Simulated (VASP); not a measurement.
Write the native input for VASP 6.6.1 that does the following.

* Task: single point
* Functional: PBE
* Potentials or basis: VASP PAW PBE potentials, release 64 (C)
* Cutoff: 520 eV
* k mesh: 15 × 15 × 15
* Occupations: fermi-dirac, width 0.03 eV
* Spin: no spin polarisation
* Dipole correction: no
* Further INCAR settings: ALGO = Normal; EDIFF = 1e-07; NBANDS = 8

The structure of C lies in POSCAR:

```
C
1.0
    1.7873222511      0.0000000000      0.0000000000
    0.0000000000      1.7873222511      0.0000000000
    0.0000000000      0.0000000000      1.7873222511
C
1
Direct
    0.0000000000      0.0000000000      0.0000000000
```

These files were run (other wordings do the same):

INCAR

```
  PREC = Accurate
  ENCUT = 520
  EDIFF = 1E-7
  ISMEAR = -1
  SIGMA = 0.03
  LREAL = False
  LASPH = True
  NELM = 60
  ALGO = Normal
  ISIF = 2
  LWAVE = False
  LCHARG = False
  GGA = PE
  NBANDS = 8
```

KPOINTS

```
Automatic mesh
0
Gamma
  15 15 15
```

Potentials or basis: VASP PAW PBE potentials, release 64 (C).

Run with:

```sh
$ cat potpaw_PBE.64/C/POTCAR > POTCAR
$ mpirun -np 1 vasp_std > vasp.out
```

It gave:

| Item | Value |
| --- | --- |
| Pressure | -5.6 GPa |
| Band gap on the k mesh | zero (bands 2 and 3 overlap by 11.45 eV) |

Caveat: the cell stands under tension.

It took 1.5 s on 1 thread of Intel(R) Xeon(R) 6975P-C (Granite Rapids), with other jobs on the host, peak memory 0.1 GiB.
